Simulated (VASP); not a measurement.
SnO2, 12 atoms in the cell. Symmetry: Pa-3, No. 205, cubic system. The conventional cell has a = 5.175 Å, b = 5.175 Å, c = 5.175 Å, α = 90.00°, β = 90.00°, γ = 90.00°. Sn (site symmetry -3) has 6 O at 2.11 Å within 2.8 Å. O (site symmetry 3) has 3 Sn at 2.11 Å and 7 O at 2.75 to 2.89 Å within 2.9 Å. 

```yaml
Program: VASP 6.6.1
Task: single point
Functional: PBEsol
Potentials_or_basis: VASP PAW PBE potentials, release 64 (Sn_d, O)
Cutoff: 600 eV
k_mesh: 4 × 4 × 4
Occupations: gaussian, width 0.1 eV
Spin: no spin polarisation
Dipole_correction: no
Further_INCAR_settings: ALGO = Normal; EDIFF = 1e-06; NBANDS = 64
```

Potentials or basis: VASP PAW PBE potentials, release 64 (Sn_d, O).

The run is started by

```bash
$ cat potpaw_PBE.64/Sn_d/POTCAR potpaw_PBE.64/O/POTCAR > POTCAR
$ mpirun -np 1 vasp_std > vasp.out
```

Hardware: 1 thread of Oxide Virtual Turin-like Processor, with other jobs on the host.

Question: Estimate the wall time of this run.

Answer: It took 93 s on 1 thread of Oxide Virtual Turin-like Processor, on a shared host, peak memory 0.26 GiB. Counts: scf iterations 14, k points 11.
